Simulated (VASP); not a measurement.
# MgSe (Fm-3m) in VASP: single point with BHLYP

Aim: the single point of MgSe with BHLYP.

Everything below comes from runs of VASP 6.6.1. Logs are shortened: lines on timing, memory, paths and dates and some standing lists are left out, and cuts for length are marked.

### 1 The cell of the first run

It takes space group Fm-3m (No. 225, cubic). The conventional cell has a = 5.451 Å, b = 5.451 Å, c = 5.451 Å, α = 90.00°, β = 90.00°, γ = 90.00°. Se (site symmetry m-3m) has 6 Mg at 2.73 Å within 3.6 Å. Within 3.6 Å of Mg (site symmetry m-3m) lie 6 Se at 2.73 Å.

### 2 Single point, BHLYP

File POSCAR:

```
MgSe
1.0
    0.0000000000      2.7255000000      2.7255000000
    2.7255000000      0.0000000000      2.7255000000
    2.7255000000      2.7255000000      0.0000000000
Se Mg
1 1
Direct
    0.5000000000      0.5000000000      0.5000000000
    0.0000000000      0.0000000000      0.0000000000
```

File INCAR.step1:

```
ALGO = Normal ; EDIFF = 1E-5
ENCUT = 520 ; GGA = PE
GGA_COMPAT = False ; ISIF = 2
ISMEAR = 1 ; LASPH = True
LCHARG = False ; LREAL = False
LWAVE = True ; NBANDS = 11
NELM = 120 ; PREC = Accurate
SIGMA = 0.05
```

File INCAR.step2:

```
AEXX = 0.5 ; AGGAC = 1.0
AGGAX = 0.5 ; ALDAC = 0.0
ALDAX = 0.5 ; ALGO = Normal
EDIFF = 1E-6 ; ENCUT = 520
GGA = B5 ; GGA_COMPAT = False
ISIF = 2 ; ISMEAR = 1
ISTART = 1 ; LASPH = True
LCHARG = False ; LHFCALC = True
LREAL = False ; LWAVE = False
NBANDS = 11 ; NELM = 120
PREC = Accurate ; PRECFOCK = Normal
SIGMA = 0.05
```

File KPOINTS:

```
k-points
0
Gamma
  4 4 4
```

Potentials or basis: VASP PAW PBE potentials, release 64 (Se, Mg).

Command:

```sh
cat potpaw_PBE.64/Se/POTCAR potpaw_PBE.64/Mg/POTCAR > POTCAR
cp INCAR.step1 INCAR
mpirun -np 1 vasp_std > vasp.out
cp INCAR.step2 INCAR
mpirun -np 1 vasp_std > vasp.out
```

OUTCAR:

```text
AEXX = 0.5
   EDIFF = 1E-6
   ENCUT = 520
   GGA = B5
   ISIF = 2
   ISMEAR = 1
   ISTART = 1
   LASPH = True
   LHFCALC = True
   LREAL = False
   NELM = 120
   PREC = Accurate
   PRECFOCK = Normal

 ion  position               nearest neighbor table
   1  0.500  0.500  0.500-   2 2.73   2 2.73   2 2.73   2 2.73   2 2.73   2 2.73
   2  0.000  0.000  0.000-   1 2.73   1 2.73   1 2.73   1 2.73   1 2.73   1 2.73

  LATTYP: Found a face centered cubic cell.
 ALAT       =     5.4510000000

  Lattice vectors:

 A1 = (   0.0000000000,   2.7255000000,   2.7255000000)
 A2 = (   2.7255000000,   0.0000000000,   2.7255000000)
 A3 = (   2.7255000000,   2.7255000000,   0.0000000000)

Analysis of symmetry for initial positions (statically):
=====================================================================
 Subroutine PRICEL returns:
 Original cell was already a primitive cell.

 Routine SETGRP: Setting up the symmetry group for a
 face centered cubic supercell.

 Subroutine GETGRP returns: Found 48 space group operations
 (whereof 48 operations were pure point group operations)
 out of a pool of 48 trial point group operations.

The static configuration has the point symmetry O_h .

Analysis of symmetry for dynamics (positions and initial velocities):
=====================================================================
 Subroutine PRICEL returns:
 Original cell was already a primitive cell.

 Routine SETGRP: Setting up the symmetry group for a
 face centered cubic supercell.

 Subroutine GETGRP returns: Found 48 space group operations
 (whereof 48 operations were pure point group operations)
 out of a pool of 48 trial point group operations.

The dynamic configuration has the point symmetry O_h .

 Subroutine INISYM returns: Found 48 space group operations
 (whereof 48 operations are pure point group operations),
 and found     1 'primitive' translations

----------------------------------------------------------------------------------------

                                     Primitive cell

  volume of cell :      40.4919

  direct lattice vectors                    reciprocal lattice vectors
     0.000000000  2.725500000  2.725500000    -0.183452578  0.183452578  0.183452578
     2.725500000  0.000000000  2.725500000     0.183452578 -0.183452578  0.183452578
     2.725500000  2.725500000  0.000000000     0.183452578  0.183452578 -0.183452578
[... 82 lines left out ...]
   ISMEAR =     1;   SIGMA  =   0.05  broadening in eV -4-tet -1-fermi 0-gaus
   EFERMI_NEDOS =   21; number of points for ismear=-14 and -15
   IALGO  =     38    algorithm
   IMIX   =      1    mixing-type and parameters
     AMIX     =   0.40;   BMIX     =  1.00
     AMIX_MAG =   1.60;   BMIX_MAG =  1.00
  volume/ion in A,a.u.               =      20.25       136.63
  Fermi-wavevector in a.u.,A,eV,Ry     =   0.953488  1.801831 12.369596  0.909140
  Thomas-Fermi vector in A             =   2.082148
   LORBIT       =      0    0 simple, 1 ext, 2 COOP (PROOUT), +10 PAW based schemes
   GGA     = B5    functional components
   LHFCALC =     T    Hartree Fock is set to
   PRECFOCK=normal    Normal, Fast or Accurate (Low or Medium for compatibility)
   ENCUT4O =  -1.0   cutoff for four orbital integrals eV
   NKREDX  =     1    reduce k-point grid by
   NKREDY  =     1    reduce k-point grid by
   NKREDZ  =     1    reduce k-point grid by
   AEXX    =    0.5000 exact exchange contribution
   HFSCREEN=    0.0000 screening length (either q_TF or 0.3 A-1)
   HFSCREENC=   0.0000 screening length for correlation (either q_TF or 0.3 A-1)
   ENCUTFOCK=  -1.0 apply spherical cutoff to Coloumb kernel
   IVDW    =     0    specifies the selected vdW correction
   LEPSILON=     F    determine dielectric tensor
   LRPA    =     F    only Hartree local field effects (RPA)
 non-spin polarized calculation
 Methfessel and Paxton  Order N= 1 SIGMA  =   0.05
  energy-cutoff  :      520.00
  volume of cell :       40.49
 maximum number of plane-waves:      1106
 NGX is ok and might be reduce to    30
  NGX = 24; NGY = 24; NGZ = 24

 number of electron       8.0000001 magnetization

 Free energy of the ion-electron system (eV)
  ---------------------------------------------------
  ext. energy  EPLUGINS =         0.00000000
  ---------------------------------------------------
  free energy    TOTEN  =       -10.19272575 eV

  energy without entropy =      -10.19287177  energy(sigma->0) =      -10.19277443

 E-fermi :   1.6398     XC(G=0):  -4.9570

 val. band max:        1.6048961604   @ k =   0.0000   0.0000   0.0000
 cond. band min:       6.7303556488   @ k =   0.5000   0.5000   0.0000
 fundamental gap:      5.1254594884
 Fermi energy:         1.6398184898

 k-point     1 :       0.0000    0.0000    0.0000
  band No.  band energies     occupation
      1     -13.7801      2.00000
      2       1.5725      2.06710
      3       1.5960      2.01424
      4       1.6049      1.91866
      5       7.9277      0.00000
      6      12.8714      0.00000
      7      12.8714      0.00000
      8      12.8714      0.00000
      9      15.6256      0.00000
     10      15.6256      0.00000
     11      16.8895      0.00000
[... 85 lines left out ...]
 k-point     8 :      -0.2500    0.5000    0.2500
  band No.  band energies     occupation
      1     -11.9876      2.00000
      2      -2.1963      2.00000
      3      -2.1960      2.00000
      4      -1.2080      2.00000
      5       9.6594      0.00000
      6      12.5382      0.00000
      7      13.1294      0.00000
      8      13.1295      0.00000
      9      19.2919      0.00000
     10      19.2920      0.00000
     11      20.9573      0.00000

------------------------ aborting loop because EDIFF is reached ----------------------------------------

  FORCE on cell =-STRESS in cart. coord.  units (eV):
  Direction    XX          YY          ZZ          XY          YZ          ZX
  --------------------------------------------------------------------------------------
  -------------------------------------------------------------------------------------
  Total        0.2919669      0.2919669      0.2919669      0.0000000      0.0000000     -0.0000000
  in kB       11.5524926     11.5524926     11.5524926      0.0000000      0.0000000     -0.0000000
  external PRESSURE =      11.5524926 kB  Pullay stress =       0.0000000 kB

 VOLUME and BASIS-vectors are now :
 -----------------------------------------------------------------------------
  energy-cutoff  :      520.00
  volume of cell :       40.49
      direct lattice vectors                 reciprocal lattice vectors
     0.000000000  2.725500000  2.725500000    -0.183452578  0.183452578  0.183452578
     2.725500000  0.000000000  2.725500000     0.183452578 -0.183452578  0.183452578
     2.725500000  2.725500000  0.000000000     0.183452578  0.183452578 -0.183452578

 POSITION                                       TOTAL-FORCE (eV/Angst)
 -----------------------------------------------------------------------------------
      2.72550      2.72550      2.72550        -0.000000      0.000000      0.000000
      0.00000      0.00000      0.00000         0.000000     -0.000000     -0.000000
 -----------------------------------------------------------------------------------
    total drift:                                0.000000      0.000000     -0.000000

  FREE ENERGIE OF THE ION-ELECTRON SYSTEM (eV)
  ---------------------------------------------------
  free  energy   TOTEN  =       -10.1927257531 eV

  energy  without entropy=      -10.1928717714  energy(sigma->0) =      -10.19277443
```

OUTCAR.step1:

```text
EDIFF = 1E-5
   ENCUT = 520
   GGA = PE
   ISIF = 2
   ISMEAR = 1
[... 315 lines left out ...]
 -----------------------------------------------------------------------------------
      2.72550      2.72550      2.72550         0.000000      0.000000      0.000000
      0.00000      0.00000      0.00000        -0.000000     -0.000000     -0.000000
 -----------------------------------------------------------------------------------
    total drift:                               -0.000000     -0.000000      0.000000

  FREE ENERGIE OF THE ION-ELECTRON SYSTEM (eV)
  ---------------------------------------------------
  free  energy   TOTEN  =        -7.4126698608 eV

  energy  without entropy=       -7.4128057492  energy(sigma->0) =       -7.41271516
```

OSZICAR.step1:

```text
N       E                     dE             d eps       ncg     rms          rms(c)
DAV:   1     0.230859651722E+02    0.23086E+02   -0.32983E+03   176   0.568E+02
DAV:   2    -0.625190571322E+01   -0.29338E+02   -0.28257E+02   211   0.925E+01
DAV:   3    -0.772648690075E+01   -0.14746E+01   -0.14688E+01   219   0.225E+01
DAV:   4    -0.773376013714E+01   -0.72732E-02   -0.72727E-02   203   0.192E+00
DAV:   5    -0.773380757140E+01   -0.47434E-04   -0.47434E-04   211   0.157E-01    0.300E+00
DAV:   6    -0.745913929034E+01    0.27467E+00   -0.46810E-01   191   0.259E+00    0.191E+00
DAV:   7    -0.741276410676E+01    0.46375E-01   -0.22559E-01   194   0.193E+00    0.954E-01
DAV:   8    -0.741273699991E+01    0.27107E-04   -0.10017E-02   191   0.546E-01    0.249E-01
DAV:   9    -0.741265651939E+01    0.80481E-04   -0.27069E-04   200   0.895E-02    0.117E-01
DAV:  10    -0.741267284998E+01   -0.16331E-04   -0.12173E-04   197   0.492E-02    0.231E-02
DAV:  11    -0.741266986077E+01    0.29892E-05   -0.16713E-05   153   0.167E-02
   1 F= -.74126699E+01 E0= -.74127152E+01  d E =0.135888E-03
```

Run time: 95 s. Hardware: 1 thread of AMD EPYC 9R45 (Zen 5), shared host; peak memory 0.15 GiB.

What came out:

- Free energy: -10.1927 eV
- Pressure: 1.2 GPa
- Band gap on the k mesh: 5.13 eV (least direct gap 6.32 eV)

Caveat: the k points lie up to 0.50 Å⁻¹ apart; the PAW data sets were made with another functional, which shifts forces and pressure a little.
